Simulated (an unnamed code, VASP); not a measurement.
# LuScP2 in VASP and in the unnamed code

```
Sc Lu P
1.0
     1.91727    1.10693    6.25107
    -1.91727    1.10693    6.25107
     0.00000   -2.21387    6.25107
Sc Lu P
1 1 2
Direct
  0.00000 0.00000 0.00000
  0.50000 0.50000 0.50000
  0.25279 0.25279 0.25279
  0.74721 0.74721 0.74721
```

Alike in both runs: task single point; functional r2SCAN; k mesh 6 × 6 × 6; occupations fermi-dirac, width 0.2 eV; no spin polarisation.

|  | VASP | unnamed code |
| --- | --- | --- |
| version | VASP 6.6.1 | unnamed code |
| potentials or method | VASP PAW PBE potentials, release 64 (Sc_sv, Lu, P) | plane waves |
| plane-wave cutoff (eV) | 520 | 500 |
| valence electrons in the cell | 46 | 46 |

|  | VASP | unnamed code | unnamed code less VASP |
| --- | --- | --- | --- |
| pressure (GPa) | 0.3 | -0.1 | -0.42 |
| rms of the force components (eV/Å) | 0.005 | 0.000 | -0.0054 |

VASP's potentials were made for PBE, not for r2SCAN. Atom by atom the forces differ by 0.005 eV/Å (rms over components).

Spin-orbit coupling is off throughout.

Cost of the runs:

|  | VASP | unnamed code |
| --- | --- | --- |
| wall time | not given | 3.7 s |
| run on | 1 core | 4 threads |
| processor | Intel Xeon Platinum 8259CL (Skylake/Cascade Lake) | Arm Neoverse V1 |
| launch command | `mpirun -np 1 vasp_std > vasp.out` | `dft run input.yaml --threads 4 --pin off --max-ram 3686MiB --backend cpu --events-out ev --progress --plain --runs-dir out` |

Each time is that of a single run on a host shared with other jobs, which can slow it. A time includes anything else that the run computed. The unnamed code was a development build.
